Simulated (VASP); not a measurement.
Input of a VASP 6.6.1 run:

File INCAR:

```
  PREC = Accurate
  ENCUT = 600
  EDIFF = 1E-6
  ISMEAR = 0
  SIGMA = 0.2
  LREAL = False
  LASPH = True
  NELM = 60
  ALGO = Normal
  ISIF = 3
  LWAVE = False
  LCHARG = False
  GGA = PE
  IBRION = 2
  NSW = 36
  EDIFFG = -0.08
```

File KPOINTS:

```
regular mesh
0
Gamma
  4 4 4
```

Contents of POSCAR:

```
Mg3Sn2N2
1.0
    2.7750000000      1.6021470000      4.5666666700
   -2.7750000000      1.6021470000      4.5666666700
    0.0000000000     -3.2042939900      4.5666666700
Mg Sn N
3 2 2
Direct
    0.0000000000      0.0000000000      0.5000000000
    0.5000000000      0.0000000000      0.0000000000
    0.0000000000      0.5000000000      0.0000000000
    0.5000000000      0.5000000000      0.5000000000
    0.0000000000      0.0000000000      0.0000000000
    0.2820000000      0.2820000000      0.2820000000
    0.7180000000      0.7180000000      0.7180000000
```

Potentials or basis: VASP PAW PBE potentials, release 64 (Mg, Sn_d, N).

The run is started by

```console
$ cat potpaw_PBE.64/Mg/POTCAR potpaw_PBE.64/Sn_d/POTCAR potpaw_PBE.64/N/POTCAR > POTCAR
$ mpirun -np 1 vasp_std > vasp.out
```

Task: Estimate the relaxed cell.

Result: a = 5.298 Å, b = 5.298 Å, c = 5.298 Å, α = 82.21°, β = 82.21°, γ = 82.21°.

Task: Estimate the space group after relaxing (to 0.1 Å).

Result: R-3m (No. 166).

Forces in eV/Å, atoms in the order of the input:
```
Mg   0.000  0.000  0.000
Mg   0.000  0.000  0.000
Mg   0.000  0.000  0.000
Sn   0.000  0.000  0.000
Sn   0.000  0.000  0.000
N    0.000  0.000 -0.043
N    0.000  0.000  0.043
```

Caveat: the relaxation stopped at a loose force limit of 0.08 eV/Å, so its end isn't a converged minimum.

Timing: the PBE cell relaxation behind this (7 atoms in its input) took 5.3 min of wall time on one MPI rank of Intel Xeon 6975P-C (Granite Rapids). The host was shared with other jobs.
